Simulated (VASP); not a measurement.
**BAs: single point with PBE**

BAs:

```
B As
1.0
     0.00000    2.39187    2.39187
     2.39187    0.00000    2.39187
     2.39187    2.39187    0.00000
B As
1 1
Cartesian
  0.0000 0.0000 0.0000
  1.1959 1.1959 1.1959
```

```
Program             : VASP 6.6.1
Task                : single point
Functional          : PBE
Potentials or basis : VASP PAW PBE potentials, release 64 (B, As)
Cutoff              : 500 eV
k mesh              : 6 × 6 × 6
Occupations         : gaussian, width 0.01 eV
Spin                : no spin polarisation
```

```yaml
Pressure: 2.9 GPa
Band_gap_on_the_k_mesh: 1.28 eV (least direct gap 3.27 eV)
```

Levels at points of the mesh, in eV from the valence-band top:
| k point | band 2 | band 3 | band 4 | band 5 | band 6 | band 7 |
| --- | --- | --- | --- | --- | --- | --- |
| (0.00, 0.00, 0.00) | 0.00 | 0.00 | 0.00 | 3.27 | 3.27 | 3.27 |
| (0.50, 0.00, 0.00) | -8.76 | -1.82 | -1.82 | 2.67 | 4.77 | 4.77 |
| (0.50, 0.50, 0.00) | -8.51 | -4.06 | -4.06 | 1.43 | 1.44 | 11.33 |

Run time: 6.5 s on 1 thread of Intel Xeon 8481C, on a shared host, peak memory 0.15 GiB.

A k mesh can miss the band edges.
